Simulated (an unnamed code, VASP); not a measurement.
Two plane-wave programs on Li3Sc

INCAR

```
SYSTEM = Li3Sc
PREC = Accurate
ENCUT = 600
EDIFF = 1E-6
ISMEAR = 0
SIGMA = 0.1
LREAL = .FALSE.
LASPH = .TRUE.
NELM = 60
ALGO = Fast
ISIF = 3
LWAVE = .FALSE.
LCHARG = .FALSE.
GGA = PE
IBRION = 2
NSW = 100
EDIFFG = -0.01
```

Contents of KPOINTS:

```
regular mesh
0
G
  10 10 10
  0 0 0
```

Contents of POSCAR:

```
Li3Sc
1.0
    4.3458506630      0.0000000000      0.0000000000
    0.0000000000      4.3458506630      0.0000000000
    0.0000000000      0.0000000000      4.3458506630
Li Sc
3 1
Direct
    0.0000000000      0.5000000000      0.5000000000
    0.5000000000      0.0000000000      0.5000000000
    0.5000000000      0.5000000000      0.0000000000
    0.0000000000      0.0000000000      0.0000000000
```

Input for the unnamed code:

```yaml
crystal:
  lattice:
    - [4.345850663, 0.0, 0.0]
    - [0.0, 4.345850663, 0.0]
    - [0.0, 0.0, 4.345850663]
  atoms:
    - { symbol: Li, position: [0.0, 0.5, 0.5] }
    - { symbol: Li, position: [0.5, 0.0, 0.5] }
    - { symbol: Li, position: [0.5, 0.5, 0.0] }
    - { symbol: Sc, position: [0.0, 0.0, 0.0] }
basis:
  ecutwfc: 420
kpoints:
  mp_grid: { grid: [10, 10, 10] }
hamiltonian:
  xc: pbe
scf:
  occupations: { method: gaussian, width: 0.1 }
output:
  forces: true
  stress: true
  eigenvalues: true
relax:
  adjacent_minimum: "off"
  f_tol: 0.01
  max_steps: 80
  cell: { stress_tol: 0.05 }
```

Alike in both runs: task relaxation of cell and atoms; functional PBE; k mesh 10 × 10 × 10; occupations gaussian, width 0.1 eV; no spin polarisation.

|  | VASP | unnamed code |
| --- | --- | --- |
| version | VASP 6.6.1 | unnamed code |
| potentials or method | VASP PAW PBE potentials, release 64 (Li_sv, Sc_sv) | scalar-relativistic, plane waves, PAW |
| plane-wave cutoff (eV) | 600 | 420 |
| valence electrons in the cell | 20 | 20 |

The unnamed code gave:

* gap on the k mesh at the Fermi level, each at its own relaxed structure (eV): none
* relaxed volume (Å³/atom): 21.37
* relaxed length of the cell vector where the two differ most in proportion (Å): 4.405

**Question.** Which values does VASP return?

**Answer.** gap on the k mesh at the Fermi level, each at its own relaxed structure (eV): none; relaxed volume (Å³/atom): 21.33; relaxed length of the cell vector where the two differ most in proportion (Å): 4.402.

A gap of «none» marks a metal or a gap that the smearing closes.

Noted on VASP's run: the cutoff is under 1.25 times that of the potentials, so the pressure is a little rough.

Time and hardware:

|  | unnamed code | VASP |
| --- | --- | --- |
| wall time | 14 s | not given |
| run on | 1 thread | 1 core |
| processor | Arm Neoverse V1 | Intel Xeon 6975P-C (Granite Rapids) |
| launch command | `dft run input.yaml --threads 1 --pin off --max-ram 2560MiB --backend cpu --events-out ev --progress --plain --runs-dir out` | `mpirun -np 1 vasp_std > vasp.out` |

Each run was timed once on a host shared with other jobs, which can slow it. The unnamed code's time covers its whole relaxation, of 3 steps. The unnamed code was a development build.
